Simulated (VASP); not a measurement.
# AlInAsP3 (P4mm) in VASP: notebook, part 2 of 2

VASP 6.6.1.

## Step 4: Single point, PBE

This run uses another cell than the first one, of 24.91 Å³/atom.

Contents of INCAR:

```
SYSTEM = AlInAsP3
ALGO = Normal
EDIFF = 1E-6
ENCUT = 500
GGA = PE
GGA_COMPAT = .False.
ISIF = 2
ISMEAR = 0
LASPH = .True.
LCHARG = .False.
LREAL = .False.
LWAVE = .False.
NBANDS = 27
NELM = 120
PREC = Accurate
SIGMA = 0.1
```

Contents of KPOINTS:

```
k-points
0
Gamma
  4 4 4
  0 0 0
```

Contents of POSCAR:

```
AlInAsP3
1.0
    5.1389071700      0.0000000000      0.0000000000
    0.0000000000      5.1389071700      0.0000000000
    0.0000000000      0.0000000000      5.6596673600
Al In P As
1 1 3 1
Direct
    0.0000000000      0.0000000000      0.7521677100
    0.5000000000      0.5000000000      0.6710677300
    0.0000000000      0.0000000000      0.0304706600
    0.5000000000      0.5000000000      0.9826068100
    0.5000000000      0.5000000000      0.2864712000
    0.0000000000      0.0000000000      0.3062346800
```

Potentials or basis: VASP PAW PBE potentials, release 64 (Al, In_d, P, As).

Launch:

```
$ cat potpaw_PBE.64/Al/POTCAR potpaw_PBE.64/In_d/POTCAR potpaw_PBE.64/P/POTCAR potpaw_PBE.64/As/POTCAR > POTCAR
$ mpirun -np 1 vasp_std > vasp.out
```

OUTCAR:

```text
SYSTEM = AlInAsP3
   EDIFF = 1E-6
   ENCUT = 500
   GGA = PE
   ISIF = 2
   ISMEAR = 0
   LASPH = .True.
   LREAL = .False.
   NELM = 120
   PREC = Accurate

 ion  position               nearest neighbor table
   1  0.000  0.000  0.752-   3 1.58   6 2.52   6 3.14   2 3.66   2 3.66   2 3.66   2 3.66
   2  0.500  0.500  0.671-   4 1.76   5 2.18   5 3.48   1 3.66   1 3.66   1 3.66   1 3.66
   3  0.000  0.000  0.030-   6 1.56   1 1.58
   4  0.500  0.500  0.983-   5 1.72   2 1.76
   5  0.500  0.500  0.286-   4 1.72   2 2.18   2 3.48
   6  0.000  0.000  0.306-   3 1.56   1 2.52   1 3.14

 -----------------------------------------------------------------------------
|                                                                             |
|           W    W    AA    RRRRR   N    N  II  N    N   GGGG   !!!           |
|           W    W   A  A   R    R  NN   N  II  NN   N  G    G  !!!           |
|           W    W  A    A  R    R  N N  N  II  N N  N  G       !!!           |
|           W WW W  AAAAAA  RRRRR   N  N N  II  N  N N  G  GGG   !            |
|           WW  WW  A    A  R   R   N   NN  II  N   NN  G    G                |
|           W    W  A    A  R    R  N    N  II  N    N   GGGG   !!!           |
|                                                                             |
|     The distance between some ions is very small. Please check the          |
|     nearest-neighbor list in the OUTCAR file.                               |
|     I HOPE YOU KNOW WHAT YOU ARE DOING!                                     |
|                                                                             |
 -----------------------------------------------------------------------------

  LATTYP: Found a simple tetragonal cell.
 ALAT       =     5.1389071700
 C/A-ratio  =     1.1013367576

  Lattice vectors:

 A1 = (   5.1389071700,   0.0000000000,   0.0000000000)
 A2 = (   0.0000000000,   5.1389071700,   0.0000000000)
 A3 = (   0.0000000000,   0.0000000000,   5.6596673600)

Analysis of symmetry for initial positions (statically):
=====================================================================
 Subroutine PRICEL returns:
[... 150 lines left out ...]
   LHFCALC =     F    Hartree Fock is set to
   AEXX    =    0.0000 exact exchange contribution
   IVDW    =     0    specifies the selected vdW correction
   LEPSILON=     F    determine dielectric tensor
   LRPA    =     F    only Hartree local field effects (RPA)
 non-spin polarized calculation
 Gauss-broadening in eV      SIGMA  =   0.10
  energy-cutoff  :      500.00
  volume of cell :      149.46
 maximum number of plane-waves:      3820
 NGX is ok and might be reduce to    40

 number of electron      35.9999990 magnetization

 Free energy of the ion-electron system (eV)
  ---------------------------------------------------
  ext. energy  EPLUGINS =         0.00000000
  ---------------------------------------------------
  free energy    TOTEN  =         0.50198424 eV

  energy without entropy =        0.51173059  energy(sigma->0) =        0.50685741

 E-fermi :   4.6799     XC(G=0):  -8.6201

 val. band max:        4.6614230930   @ k =   0.5000   0.5000   0.5000
 cond. band min:       4.7142240277   @ k =   0.5000   0.5000   0.5000
 fundamental gap:      0.0528009347
 Fermi energy:         4.6798742748

 k-point     1 :       0.0000    0.0000    0.0000
  band No.  band energies     occupation
      1     -14.3030      2.00000
      2     -12.3894      2.00000
      3     -12.3894      2.00000
      4     -11.5709      2.00000
      5     -11.5694      2.00000
      6     -11.2462      2.00000
[... 529 lines left out ...]
     26      10.0050      0.00000
     27      10.0050      0.00000

------------------------ aborting loop because EDIFF is reached ----------------------------------------

  FORCE on cell =-STRESS in cart. coord.  units (eV):
  Direction    XX          YY          ZZ          XY          YZ          ZX
  --------------------------------------------------------------------------------------
  -------------------------------------------------------------------------------------
  Total       -1.6164065     -1.6164065    181.9675207      0.0000000      0.0000000      0.0000000
  in kB      -17.3272132    -17.3272132   1950.6170150      0.0000000      0.0000000      0.0000000
  external PRESSURE =     638.6541962 kB  Pullay stress =       0.0000000 kB

 VOLUME and BASIS-vectors are now :
 -----------------------------------------------------------------------------
  energy-cutoff  :      500.00
  volume of cell :      149.46
      direct lattice vectors                 reciprocal lattice vectors
     5.138907170  0.000000000  0.000000000     0.194593902  0.000000000  0.000000000
     0.000000000  5.138907170  0.000000000     0.000000000  0.194593902  0.000000000
     0.000000000  0.000000000  5.659667360     0.000000000  0.000000000  0.176688829

 POSITION                                       TOTAL-FORCE (eV/Angst)
 -----------------------------------------------------------------------------------
      0.00000      0.00000      4.25702         0.000000     -0.000000    -31.346563
      2.56945      2.56945      3.79802        -0.000000     -0.000000    -20.418770
      0.00000      0.00000      0.17245        -0.000000     -0.000000    -10.261524
      2.56945      2.56945      5.56123        -0.000000      0.000000     12.168648
      2.56945      2.56945      1.62133        -0.000000     -0.000000      8.434957
      0.00000      0.00000      1.73319        -0.000000     -0.000000     41.423252
 -----------------------------------------------------------------------------------
    total drift:                               -0.000000     -0.000000     -0.000119

  FREE ENERGIE OF THE ION-ELECTRON SYSTEM (eV)
  ---------------------------------------------------
  free  energy   TOTEN  =         0.5019842369 eV

  energy  without entropy=        0.5117305865  energy(sigma->0) =        0.50685741
```

OSZICAR:

```text
N       E                     dE             d eps       ncg     rms          rms(c)
DAV:   1     0.279143561015E+03    0.27914E+03   -0.14985E+04   972   0.122E+03
DAV:   2     0.262013744872E+02   -0.25294E+03   -0.24086E+03  1076   0.283E+02
DAV:   3    -0.264755974236E+01   -0.28849E+02   -0.28129E+02  1259   0.104E+02
DAV:   4    -0.387136867421E+01   -0.12238E+01   -0.12152E+01  1216   0.235E+01
DAV:   5    -0.393160313680E+01   -0.60234E-01   -0.60189E-01  1557   0.505E+00    0.184E+01
DAV:   6     0.177529187578E+00    0.41091E+01   -0.89892E+00  1332   0.302E+01    0.106E+01
DAV:   7     0.437573172077E+00    0.26004E+00   -0.34034E+00  1218   0.810E+00    0.572E+00
DAV:   8     0.494038041535E+00    0.56465E-01   -0.35045E-01  1252   0.285E+00    0.313E+00
DAV:   9     0.502321818970E+00    0.82838E-02   -0.52810E-02  1410   0.143E+00    0.984E-01
DAV:  10     0.502344876608E+00    0.23058E-04   -0.89382E-03  1259   0.847E-01    0.468E-01
DAV:  11     0.502075965892E+00   -0.26891E-03   -0.12606E-03  1229   0.186E-01    0.190E-01
DAV:  12     0.501988286602E+00   -0.87679E-04   -0.28798E-04  1317   0.132E-01    0.408E-02
DAV:  13     0.501990526345E+00    0.22397E-05   -0.73592E-05  1277   0.513E-02    0.300E-02
DAV:  14     0.501984343077E+00   -0.61833E-05   -0.17607E-05  1190   0.205E-02    0.625E-03
DAV:  15     0.501984236912E+00   -0.10616E-06   -0.10228E-06   941   0.103E-02
   1 F= 0.50198424E+00 E0= 0.50685741E+00  d E =-.974635E-02
```

stdout:

```text
POSCAR found type information on POSCAR AlInP As
 POSCAR found :  4 types and       6 ions
 scaLAPACK will be used
 LDA part: xc-table for (Slater+PW92), standard interpolation
 -----------------------------------------------------------------------------
|                                                                             |
|           W    W    AA    RRRRR   N    N  II  N    N   GGGG   !!!           |
|           W    W   A  A   R    R  NN   N  II  NN   N  G    G  !!!           |
|           W    W  A    A  R    R  N N  N  II  N N  N  G       !!!           |
|           W WW W  AAAAAA  RRRRR   N  N N  II  N  N N  G  GGG   !            |
|           WW  WW  A    A  R   R   N   NN  II  N   NN  G    G                |
|           W    W  A    A  R    R  N    N  II  N    N   GGGG   !!!           |
|                                                                             |
|     The distance between some ions is very small. Please check the          |
|     nearest-neighbor list in the OUTCAR file.                               |
|     I HOPE YOU KNOW WHAT YOU ARE DOING!                                     |
|                                                                             |
 -----------------------------------------------------------------------------

 POSCAR, INCAR and KPOINTS ok, starting setup
 FFT: planning ... GRIDC
 FFT: planning ... GRID_SOFT
 FFT: planning ... GRID
 WAVECAR not read
 entering main loop
```

Wall time 56 s (1 thread of AMD EPYC 7R13 (Zen 3), shared host); peak memory 0.25 GiB.

Results:

```yaml
Free_energy: 0.5020 eV
Pressure: 63.9 GPa
Largest_force: 41.423 eV/Å
Band_gap_on_the_k_mesh: zero (bands 18 and 19 overlap by 2.35 eV)
```

Forces on the atoms (eV/Å):
```
Al    0.000   0.000 -31.347
In    0.000   0.000 -20.419
P     0.000   0.000 -10.262
P     0.000   0.000  12.169
P     0.000   0.000   8.435
As    0.000   0.000  41.423
```

Caveat: atoms lie so close that the PAW spheres overlap strongly, which falsifies energies and pressures; the stress differs along the axes, from -2 to 195 GPa; spin-orbit coupling is left out, which moves the levels of the heavy elements; forces of over 1 eV/Å act on the atoms, so gaps and moduli don't describe the material at rest.

## Step 5: Relaxation of cell and atoms, PBE

Contents of INCAR:

```
SYSTEM = AlInAsP3
  PREC = Accurate
  ENCUT = 500
  EDIFF = 1E-7
  ISMEAR = 0
  SIGMA = 0.1
  LREAL = .False.
  LASPH = .True.
  NELM = 120
  ALGO = Normal
  ISIF = 3
  LWAVE = .False.
  LCHARG = .False.
  GGA = PE
  IBRION = 2
  NSW = 90
  EDIFFG = -0.04
  GGA_COMPAT = .False.
  NELMIN = 4
```

Contents of KPOINTS:

```
Automatic mesh
0
Gamma
  6 6 2
  0 0 0
```

Contents of POSCAR:

```
AlInAsP3
1.0
    3.6703160405      0.0000000000      0.0000000000
    0.0000000000      3.6703160405      0.0000000000
    0.0000000000      0.0000000000      8.6125177930
Al In P As
1 1 3 1
Direct
    0.0000000000      0.0000000000      0.7454752641
    0.5000000000      0.5000000000      0.6143999880
    0.0000000000      0.0000000000      0.0265741597
    0.5000000000      0.5000000000      0.0248601058
    0.5000000000      0.5000000000      0.2946099279
    0.0000000000      0.0000000000      0.3230993445
```

Launch:

```
$ cat potpaw_PBE.64/Al/POTCAR potpaw_PBE.64/In_d/POTCAR potpaw_PBE.64/P/POTCAR potpaw_PBE.64/As/POTCAR > POTCAR
$ mpirun -np 1 vasp_std > vasp.out
```

It took 13 min on 1 thread of AMD EPYC 7R13 (Zen 3), shared host; peak memory 0.22 GiB.

It converged, with:

* Free energy: -26.0055 eV
* Relaxed volume: 20.16 Å³/atom
* Relaxed cell: a = 3.395 Å, b = 3.395 Å, c = 10.496 Å, α = 90.00°, β = 90.00°, γ = 90.00°
* Space group after relaxing (to 0.1 Å): P4mm (No. 99)
* Energy gained by relaxing: 61.1 meV/atom
* Ionic steps: 31
* Pressure after relaxing: 0.0 GPa
* Largest force after relaxing: 0.033 eV/Å
* Band gap on the k mesh: zero (bands 18 and 19 overlap by 2.45 eV)

Forces in eV/Å, atoms in the order of the input:
```
Al   0.000  0.000  0.021
In   0.000  0.000  0.012
P    0.000  0.000  0.017
P    0.000  0.000 -0.015
P    0.000  0.000 -0.033
As   0.000  0.000 -0.002
```

The path:
```
step  energy change (eV)  largest force (eV/Å)  pressure (GPa)  volume (Å³)
   1              0.0000                0.5423            0.51       116.02
   2             -0.0390                0.3423           -0.33       117.04
   3             -0.0429                0.2519           -0.64       117.42
   4             -0.0580                0.2169           -0.01       116.35
   5             -0.0614                0.2083            0.50       115.56
   6             -0.0735                0.1247            0.20       115.90
   7             -0.0851                0.1401           -0.26       116.65
   8             -0.0965                0.2171           -0.16       116.59
   9             -0.1181                0.4200            0.13       116.37
  10             -0.1238                0.5775            0.36       116.24
  11             -0.1253                0.8463            0.88       115.93
  12             -0.1275                0.7172            0.61       116.10
  13             -0.1378                0.7564            0.59       116.31
  14             -0.1471                0.7848            0.56       116.65
  15             -0.1606                0.7009            0.38       117.01
  16             -0.1900                0.4567           -0.12       118.10
  17             -0.1946                0.7900           -0.92       120.30
  18             -0.2021                0.4611           -0.59       119.30
  19             -0.2216                0.4745           -0.46       119.18
  20             -0.2706                0.4995           -0.13       118.79
  21             -0.3217                0.4487            0.84       117.88
  22             -0.3510                0.2884            0.24       119.52
  23             -0.3567                0.2329           -0.14       120.79
  24             -0.3568                0.2036           -0.10       120.64
  25             -0.3610                0.1176            0.12       120.54
  26             -0.3610                0.1156            0.13       120.54
  27             -0.3640                0.0773           -0.01       120.85
  28             -0.3659                0.0589           -0.20       121.31
  29             -0.3665                0.0556            0.15       120.73
  30             -0.3666                0.0501            0.06       120.88
  31             -0.3669                0.0334            0.03       120.94
```

Final structure:
```
Al In P As
1.0
     3.39453    0.00000    0.00000
     0.00000    3.39453    0.00000
     0.00000    0.00000   10.49577
Al In P As
1 1 3 1
Direct
  0.00000 0.00000 0.77898
  0.50000 0.50000 0.59753
  0.00000 0.00000 0.01103
  0.50000 0.50000 0.04503
  0.50000 0.50000 0.25971
  0.00000 0.00000 0.33674
```

Levels at points of the mesh, in eV from the Fermi level:
```
           k point  band 14  band 15  band 16  band 17  band 18  band 19  band 20  band 21  band 22
(0.00, 0.00, 0.00)    -2.97    -2.66    -2.66    -1.42     0.06     2.19     3.21     3.41     3.41
(0.50, 0.00, 0.00)    -2.82    -1.62    -1.57    -0.90     0.25     0.40     1.29     1.50     1.81
(0.50, 0.50, 0.00)    -3.69    -3.29    -1.74    -1.67    -1.67    -0.67    -0.09     1.37     1.52
(0.00, 0.00, 0.50)    -2.87    -2.67    -2.67    -1.77     0.17     2.19     3.76     3.76     3.77
(0.50, 0.00, 0.50)    -1.66    -1.57    -0.90    -0.50     0.25     0.35     0.40     0.68     1.54
(0.50, 0.50, 0.50)    -3.63    -3.25    -1.94    -1.52    -1.52    -1.12     0.45     0.45     0.49
```

Caveat: the k points lie up to 0.31 Å⁻¹ apart in the final cell, too coarse for converged energies and pressures of a metal; a cell axis changed by over 15 % at a fixed basis, so the end point is rough; spin-orbit coupling is left out, which moves the levels of the heavy elements.

## Step 6: The runs side by side

```csv
task,cell,k mesh,gap on the mesh (eV),pressure (GPa),largest force (eV/Å)
single point,"a = 3.670, b = 3.670, c = 8.613 Å, 6 atoms, atomic positions A",4 × 4 × 4,none,0.1,0.05
single point,"a = 3.449, b = 3.449, c = 10.109 Å, 6 atoms, atomic positions B",6 × 6 × 2,none,0.1,0.04
single point,"a = 5.139, b = 5.139, c = 5.660 Å, 6 atoms, atomic positions C",4 × 4 × 4,none,63.9,41.42
relaxation of cell and atoms,"relaxed from a = 3.670, b = 3.670, c = 8.613 Å, 6 atoms, atomic positions A",6 × 6 × 2,none,0.0,0.03
```

Alike in all rows: level PBE; potentials or basis VASP PAW PBE potentials, release 64 (Al, In_d, P, As); no spin polarisation; cutoff (eV) 500; smearing gaussian 0.1 eV.

Caveats: some runs use coarse meshes; spin-orbit coupling is left out, which moves the levels of the heavy elements; atoms lie so close that the PAW spheres overlap strongly, which falsifies energies and pressures (at least some runs); the stress differs along the axes, from -2 to 195 GPa (at least some runs); forces of over 1 eV/Å act on the atoms, so gaps and moduli don't describe the material at rest (at least some runs); a cell axis changed by over 15 % at a fixed basis, so the end point is rough (at least some runs).

Absolute energies hang on the potentials; compare differences alone.

The gap in the log of VASP goes by the Fermi energy; the results here count the filled bands.